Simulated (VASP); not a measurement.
# Al4NiPd3 in VASP: further runs

Runs on Al4NiPd3. Level: PBE. Tasks: single point.

Everything below comes from runs of VASP 6.6.1. Logs are shortened: lines on timing, memory, paths and dates and some standing lists are left out, and cuts for length are marked.

**1. The cell of the first run**

Symmetry: P4/mmm, No. 123, tetragonal system. The conventional cell has a = 4.277 Å, b = 4.277 Å, c = 6.119 Å, α = 90.00°, β = 90.00°, γ = 90.00°. Within 3.4 Å of Al (site symmetry 2mm) lie 2 Ni at 2.60 Å and 6 Pd at 2.60 to 2.66 Å and 6 Al at 2.95 to 3.17 Å. Ni (site symmetry 4/mmm) has 8 Al at 2.60 Å and 6 Pd at 3.02 to 3.06 Å within 3.4 Å. Pd (site symmetry 4/mmm) has 8 Al at 2.60 Å and 4 Ni at 3.02 Å and 2 Pd at 3.06 Å within 3.4 Å. Pd (site symmetry 4/mmm) has 8 Al at 2.66 Å and 6 Pd at 3.02 to 3.06 Å within 3.5 Å. Pd (site symmetry 4/mmm) has 8 Al at 2.66 Å and 4 Pd at 3.02 Å and 2 Ni at 3.06 Å within 3.5 Å.

**2. Single point, PBE**

The input, INCAR:

```
SYSTEM = Al4NiPd3
PREC = Accurate ; ENCUT = 520
EDIFF = 1E-6 ; ISMEAR = 0
SIGMA = 0.1 ; LREAL = .False.
LASPH = .True. ; NELM = 100
ALGO = Fast ; ISIF = 2
LWAVE = .False. ; LCHARG = .False.
GGA = PE ; NBANDS = 36
```

The input, KPOINTS:

```
regular mesh
0
Gamma
  4 4 4
  0 0 0
```

The input, POSCAR:

```
Al4NiPd3
1.0
    4.2767390000      0.0000000000      0.0000000000
    0.0000000000      4.2767390000      0.0000000000
    0.0000000000      0.0000000000      6.1194130000
Al Ni Pd
4 1 3
Direct
    0.5000000000      0.0000000000      0.7590980000
    0.0000000000      0.5000000000      0.7590980000
    0.5000000000      0.0000000000      0.2409020000
    0.0000000000      0.5000000000      0.2409020000
    0.5000000000      0.5000000000      0.0000000000
    0.0000000000      0.0000000000      0.0000000000
    0.0000000000      0.0000000000      0.5000000000
    0.5000000000      0.5000000000      0.5000000000
```

Potentials or basis: VASP PAW PBE potentials, release 64 (Al, Ni, Pd).

Command:

```console
$ cat potpaw_PBE.64/Al/POTCAR potpaw_PBE.64/Ni/POTCAR potpaw_PBE.64/Pd/POTCAR > POTCAR
$ mpirun -np 1 vasp_std > vasp.out
```

OUTCAR:

```text
SYSTEM = Al4NiPd3
   PREC = Accurate
   ENCUT = 520
   EDIFF = 1E-6
   ISMEAR = 0
   LREAL = .False.
   LASPH = .True.
   NELM = 100
   ISIF = 2
   GGA = PE

 ion  position               nearest neighbor table
   1  0.500  0.000  0.759-   5 2.60   6 2.60   5 2.60   6 2.60   7 2.66   8 2.66   8 2.66   7 2.66
                             3 2.95   2 3.02   2 3.02   2 3.02   2 3.02   3 3.17
   2  0.000  0.500  0.759-   5 2.60   6 2.60   6 2.60   5 2.60   7 2.66   7 2.66   8 2.66   8 2.66
                             4 2.95   1 3.02   1 3.02   1 3.02   1 3.02   4 3.17
   3  0.500  0.000  0.241-   5 2.60   6 2.60   5 2.60   6 2.60   7 2.66   8 2.66   8 2.66   7 2.66
                             1 2.95   4 3.02   4 3.02   4 3.02   4 3.02   1 3.17
   4  0.000  0.500  0.241-   5 2.60   6 2.60   6 2.60   5 2.60   7 2.66   7 2.66   8 2.66   8 2.66
                             2 2.95   3 3.02   3 3.02   3 3.02   3 3.02   2 3.17
   5  0.500  0.500  0.000-   1 2.60   2 2.60   3 2.60   4 2.60   1 2.60   3 2.60   2 2.60   4 2.60
                             6 3.02   6 3.02   6 3.02   6 3.02   8 3.06   8 3.06
   6  0.000  0.000  0.000-   1 2.60   2 2.60   3 2.60   4 2.60   2 2.60   4 2.60   1 2.60   3 2.60
                             5 3.02   5 3.02   5 3.02   5 3.02   7 3.06   7 3.06
   7  0.000  0.000  0.500-   1 2.66   2 2.66   3 2.66   4 2.66   2 2.66   4 2.66   1 2.66   3 2.66
                             8 3.02   8 3.02   8 3.02   8 3.02   6 3.06   6 3.06
   8  0.500  0.500  0.500-   1 2.66   2 2.66   3 2.66   4 2.66   1 2.66   3 2.66   2 2.66   4 2.66
                             7 3.02   7 3.02   7 3.02   7 3.02   5 3.06   5 3.06

  LATTYP: Found a simple tetragonal cell.
 ALAT       =     4.2767390000
 C/A-ratio  =     1.4308595872

  Lattice vectors:

 A1 = (   4.2767390000,   0.0000000000,   0.0000000000)
 A2 = (   0.0000000000,   4.2767390000,   0.0000000000)
 A3 = (   0.0000000000,   0.0000000000,   6.1194130000)

Analysis of symmetry for initial positions (statically):
=====================================================================
 Subroutine PRICEL returns:
 Original cell was already a primitive cell.

 Routine SETGRP: Setting up the symmetry group for a
 simple tetragonal supercell.

 Subroutine GETGRP returns: Found 16 space group operations
 (whereof 16 operations were pure point group operations)
 out of a pool of 16 trial point group operations.

The static configuration has the point symmetry D_4h.

Analysis of symmetry for dynamics (positions and initial velocities):
=====================================================================
 Subroutine PRICEL returns:
 Original cell was already a primitive cell.

 Routine SETGRP: Setting up the symmetry group for a
 simple tetragonal supercell.

 Subroutine GETGRP returns: Found 16 space group operations
 (whereof 16 operations were pure point group operations)
 out of a pool of 16 trial point group operations.

The dynamic configuration has the point symmetry D_4h.

 Subroutine INISYM returns: Found 16 space group operations
 (whereof 16 operations are pure point group operations),
 and found     1 'primitive' translations

----------------------------------------------------------------------------------------

                                     Primitive cell

  volume of cell :     111.9271

  direct lattice vectors                    reciprocal lattice vectors
     4.276739000  0.000000000  0.000000000     0.233823013  0.000000000  0.000000000
     0.000000000  4.276739000  0.000000000     0.000000000  0.233823013  0.000000000
     0.000000000  0.000000000  6.119413000     0.000000000  0.000000000  0.163414367

  length of vectors
     4.276739000  4.276739000  6.119413000     0.233823013  0.233823013  0.163414367

  position of ions in fractional coordinates (direct lattice)
     0.500000000  0.000000000  0.759098000
     0.000000000  0.500000000  0.759098000
     0.500000000  0.000000000  0.240902000
     0.000000000  0.500000000  0.240902000
     0.500000000  0.500000000  0.000000000
     0.000000000  0.000000000  0.000000000
     0.000000000  0.000000000  0.500000000
     0.500000000  0.500000000  0.500000000

  ion indices of the primitive-cell ions
   primitive index   ion index
                 1           1
                 2           2
                 3           3
                 4           4
                 5           5
                 6           6
                 7           7
                 8           8

----------------------------------------------------------------------------------------

 KPOINTS: regular mesh

Automatic generation of k-mesh.
 Grid dimensions read from file:
 generate k-points for:    4    4    4

 Generating k-lattice:

  Cartesian coordinates                     Fractional coordinates (reciprocal lattice)
     0.058455753  0.000000000  0.000000000     0.250000000  0.000000000  0.000000000
     0.000000000  0.058455753  0.000000000     0.000000000  0.250000000  0.000000000
     0.000000000  0.000000000  0.040853592     0.000000000  0.000000000  0.250000000

  Length of vectors
     0.058455753  0.058455753  0.040853592

  Shift w.r.t. Gamma in fractional coordinates (k-lattice)
     0.000000000  0.000000000  0.000000000

 Subroutine IBZKPT returns following result:
 ===========================================

 Found     18 irreducible k-points:

 Following reciprocal coordinates:
            Coordinates               Weight
  0.000000  0.000000  0.000000      1.000000
  0.250000  0.000000  0.000000      4.000000
  0.500000  0.000000  0.000000      2.000000
  0.250000  0.250000  0.000000      4.000000
  0.500000  0.250000  0.000000      4.000000
  0.500000  0.500000  0.000000      1.000000
[... 10 lines left out ...]
  0.500000  0.250000  0.500000      4.000000
  0.500000  0.500000  0.500000      1.000000
   k-points           NKPTS =     18   k-points in BZ     NKDIM =     18   number of bands    NBANDS=     36
   number of dos      NEDOS =    301   number of ions     NIONS =      8
   total plane-waves  NPLWV =  49152
   dimension x,y,z NGX =    32 NGY =   32 NGZ =   48
   dimension x,y,z NGXF=    64 NGYF=   64 NGZF=   96
   ions per type =               4   1   3
   NGX,Y,Z   is equivalent  to a cutoff of  12.44, 12.44, 13.04 a.u.
   NGXF,Y,Z  is equivalent  to a cutoff of  24.88, 24.88, 26.08 a.u.
 SYSTEM =  Al4NiPd3
   PREC   = accura    normal or accurate (medium, high low for compatibility)
   ISTART =      0    job   : 0-new  1-cont  2-samecut
   ICHARG =      2    charge: 1-file 2-atom 10-const
   ISPIN  =      1    spin polarized calculation?
   LNONCOLLINEAR =      F non collinear calculations
   LSORBIT =      F    spin-orbit coupling
   LASPH  =      T    aspherical Exc in radial PAW
   ENCUT  =  520.0 eV  38.22 Ry    6.18 a.u.   7.95  7.95 11.38*2*pi/ulx,y,z
   NELM   =    100;   NELMIN=  2; NELMDL= -5     # of ELM steps
   EDIFF  = 0.1E-05   stopping-criterion for ELM
   LREAL  =      F    real-space projection
   EDIFFG = 0.1E-04   stopping-criterion for IOM
   NSW    =      0    number of steps for IOM
   IBRION =     -1    ionic relax: 0-MD 1-quasi-New 2-CG
   NFREE  =      0    steps in history (QN), initial steepest desc. (CG)
   ISIF   =      2    stress and relaxation
   ISYM   =      2    0-nonsym 1-usesym 2-fastsym
   POTIM  = 0.5000    time-step for ionic-motion
   TEBEG  =    0.0;   TEEND  =   0.0 temperature during run
   PSTRESS=    0.0 pullay stress
   NELECT =      52.0000    total number of electrons
   NUPDOWN=      -1.0000    fix difference up-down
   EMIN   =  10.00;   EMAX   =-10.00  energy-range for DOS
   EFERMI =   0.00;   METHOD = LEGACY
   ISMEAR =     0;   SIGMA  =   0.10  broadening in eV -4-tet -1-fermi 0-gaus
   EFERMI_NEDOS =   21; number of points for ismear=-14 and -15
   IALGO  =     68    algorithm
   IMIX   =      4    mixing-type and parameters
     AMIX     =   0.40;   BMIX     =  1.00
     AMIX_MAG =   1.60;   BMIX_MAG =  1.00
  volume/ion in A,a.u.               =      13.99        94.42
  Fermi-wavevector in a.u.,A,eV,Ry     =   1.267937  2.396053 21.873585  1.607663
  Thomas-Fermi vector in A             =   2.401058
   LORBIT       =      0    0 simple, 1 ext, 2 COOP (PROOUT), +10 PAW based schemes
   GGA     = PE    functional components
   LHFCALC =     F    Hartree Fock is set to
   AEXX    =    0.0000 exact exchange contribution
   IVDW    =     0    specifies the selected vdW correction
   LEPSILON=     F    determine dielectric tensor
   LRPA    =     F    only Hartree local field effects (RPA)
 non-spin polarized calculation
 RMM-DIIS sequential band-by-band and
 Gauss-broadening in eV      SIGMA  =   0.10
  energy-cutoff  :      520.00
  volume of cell :      111.93
 maximum number of plane-waves:      3048
 NGX is ok and might be reduce to    32
   NGX = 15   NGY = 15   NGZ = 23

 number of electron      51.9999979 magnetization

 Free energy of the ion-electron system (eV)
  ---------------------------------------------------
  ext. energy  EPLUGINS =         0.00000000
  ---------------------------------------------------
  free energy    TOTEN  =       -42.39968351 eV

  energy without entropy =      -42.36818315  energy(sigma->0) =      -42.38393333

 E-fermi :   9.9687     XC(G=0): -11.9461

 val. band max:        9.9683595741   @ k =   0.5000   0.2500   0.2500
 cond. band min:      10.0091504443   @ k =   0.5000   0.2500   0.5000
 fundamental gap:      0.0407908701
 Fermi energy:         9.9686962829

 k-point     1 :       0.0000    0.0000    0.0000
  band No.  band energies     occupation
      1      -0.3998      2.00000
      2       3.3157      2.00000
      3       3.4048      2.00000
      4       3.4317      2.00000
      5       4.5093      2.00000
      6       4.5093      2.00000
[... 28 lines left out ...]
     35      14.9061      0.00000
     36      14.9488      0.00000
[... 632 lines left out ...]
      6       4.3296      2.00000
[... 28 lines left out ...]
     35      15.0732      0.00000
     36      15.3616      0.00000

------------------------ aborting loop because EDIFF is reached ----------------------------------------

  FORCE on cell =-STRESS in cart. coord.  units (eV):
  Direction    XX          YY          ZZ          XY          YZ          ZX
  --------------------------------------------------------------------------------------
  -------------------------------------------------------------------------------------
  Total        0.1363812      0.1363812     -0.2262005      0.0000000     -0.0000000     -0.0000000
  in kB        1.9522242      1.9522242     -3.2379408      0.0000000     -0.0000000     -0.0000000
  external PRESSURE =       0.2221692 kB  Pullay stress =       0.0000000 kB

 VOLUME and BASIS-vectors are now :
 -----------------------------------------------------------------------------
  energy-cutoff  :      520.00
  volume of cell :      111.93
      direct lattice vectors                 reciprocal lattice vectors
     4.276739000  0.000000000  0.000000000     0.233823013  0.000000000  0.000000000
     0.000000000  4.276739000  0.000000000     0.000000000  0.233823013  0.000000000
     0.000000000  0.000000000  6.119413000     0.000000000  0.000000000  0.163414367

 POSITION                                       TOTAL-FORCE (eV/Angst)
 -----------------------------------------------------------------------------------
      2.13837      0.00000      4.64523         0.000000     -0.000000      0.070110
      0.00000      2.13837      4.64523        -0.000000     -0.000000      0.070110
      2.13837      0.00000      1.47418         0.000000      0.000000     -0.070110
      0.00000      2.13837      1.47418         0.000000      0.000000     -0.070110
      2.13837      2.13837      0.00000         0.000000     -0.000000      0.000000
      0.00000      0.00000      0.00000         0.000000     -0.000000      0.000000
      0.00000      0.00000      3.05971         0.000000     -0.000000      0.000000
      2.13837      2.13837      3.05971         0.000000     -0.000000      0.000000
 -----------------------------------------------------------------------------------
    total drift:                                0.000000     -0.000000     -0.000000

  FREE ENERGIE OF THE ION-ELECTRON SYSTEM (eV)
  ---------------------------------------------------
  free  energy   TOTEN  =       -42.3996835085 eV

  energy  without entropy=      -42.3681831539  energy(sigma->0) =      -42.38393333
```

Wall time 32 s (1 thread of Intel Xeon 6975P-C (Granite Rapids), shared host); peak memory 0.25 GiB.

What came out:

- Free energy: -42.3997 eV
- Pressure: 0.0 GPa
- Largest force: 0.070 eV/Å
- Band gap on the k mesh: zero (bands 26 and 27 overlap by 3.12 eV)

Forces on the atoms (eV/Å):
```
Al   0.000  0.000  0.070
Al   0.000  0.000  0.070
Al   0.000  0.000 -0.070
Al   0.000  0.000 -0.070
Ni   0.000  0.000  0.000
Pd   0.000  0.000  0.000
Pd   0.000  0.000  0.000
Pd   0.000  0.000  0.000
```

Levels at points of the mesh, in eV from the Fermi level:
| k point | band 22 | band 23 | band 24 | band 25 | band 26 | band 27 | band 28 | band 29 | band 30 | band 31 |
| --- | --- | --- | --- | --- | --- | --- | --- | --- | --- | --- |
| (0.00, 0.00, 0.00) | -1.57 | -1.42 | -0.99 | -0.71 | 1.76 | 2.13 | 2.44 | 2.49 | 2.49 | 2.65 |
| (0.50, 0.00, 0.00) | -1.77 | -1.53 | -1.05 | -0.73 | -0.51 | 1.17 | 1.33 | 2.47 | 3.07 | 4.86 |
| (0.50, 0.50, 0.00) | -1.76 | -1.63 | -1.63 | -1.55 | -1.17 | -0.74 | -0.58 | 1.96 | 2.16 | 2.61 |
| (0.00, 0.00, 0.50) | -0.99 | -0.30 | -0.30 | 0.17 | 0.17 | 0.62 | 0.93 | 1.94 | 2.15 | 2.60 |
| (0.50, 0.00, 0.50) | -1.97 | -1.90 | -1.72 | 2.16 | 2.36 | 2.55 | 2.68 | 2.72 | 2.74 | 2.76 |
| (0.50, 0.50, 0.50) | -1.77 | -1.64 | -1.64 | -0.83 | -0.81 | -0.76 | -0.59 | 4.54 | 4.54 | 4.54 |

Caveat: the k points lie up to 0.37 Å⁻¹ apart, too coarse for converged energies and pressures of a metal. Spin polarisation is off, so any magnetic state and its effect on volume and gap are missing.

**3. Single point, PBE**

The input, INCAR:

```
SYSTEM = Al4NiPd3
PREC = Accurate
ENCUT = 520
EDIFF = 1E-7
ISMEAR = 0
SIGMA = 0.2
LREAL = .False.
LASPH = .True.
NELM = 60
ALGO = Fast
ISIF = 2
LWAVE = .False.
LCHARG = .True.
GGA = PE
LELF = .True.
LVHAR = .True.
NBANDS = 36
```

The input, KPOINTS:

```
Automatic mesh
0
Gamma
  6 6 4
  0 0 0
```

POSCAR is that of step 2.

Potentials or basis: VASP PAW PBE potentials, release 64 (Al, Ni, Pd).

Command:

```console
$ cat potpaw_PBE.64/Al/POTCAR potpaw_PBE.64/Ni/POTCAR potpaw_PBE.64/Pd/POTCAR > POTCAR
$ mpirun -np 1 vasp_std > vasp.out
```

Wall time 53 s (1 thread of Intel Xeon 6975P-C (Granite Rapids), shared host); peak memory 0.28 GiB.

Results (log left out):

```
Free energy            : -42.4732 eV
Pressure               : 0.0 GPa
Largest force          : 0.003 eV/Å
Band gap on the k mesh : zero (bands 26 and 27 overlap by 3.13 eV)
```

Forces on the atoms (eV/Å):
```
Al   0.000  0.000  0.003
Al   0.000  0.000  0.003
Al   0.000  0.000 -0.003
Al   0.000  0.000 -0.003
Ni   0.000  0.000  0.000
Pd   0.000  0.000  0.000
Pd   0.000  0.000  0.000
Pd   0.000  0.000  0.000
```

Stress tensor (GPa, compression positive):
```
-0.32  0.00  0.00
 0.00 -0.32  0.00
 0.00  0.00  0.66
```

Levels at points of the mesh, in eV from the Fermi level:
```csv
k point,band 23,band 24,band 25,band 26,band 27,band 28,band 29,band 30
"(0.00, 0.00, 0.00)",-1.57,-1.18,-0.88,1.60,1.96,2.29,2.32,2.32
"(0.50, 0.00, 0.00)",-1.69,-1.22,-0.89,-0.68,1.00,1.16,2.30,2.90
"(0.50, 0.50, 0.00)",-1.81,-1.81,-1.70,-1.33,-0.92,-0.75,1.80,2.00
"(0.00, 0.00, 0.50)",-0.47,-0.47,0.01,0.01,0.46,0.77,1.77,1.97
"(0.50, 0.00, 0.50)",-2.07,-1.90,1.99,2.19,2.37,2.52,2.55,2.58
"(0.50, 0.50, 0.50)",-1.82,-1.82,-0.98,-0.96,-0.94,-0.77,4.37,4.37
```

(Continued in part 2 of 2.)
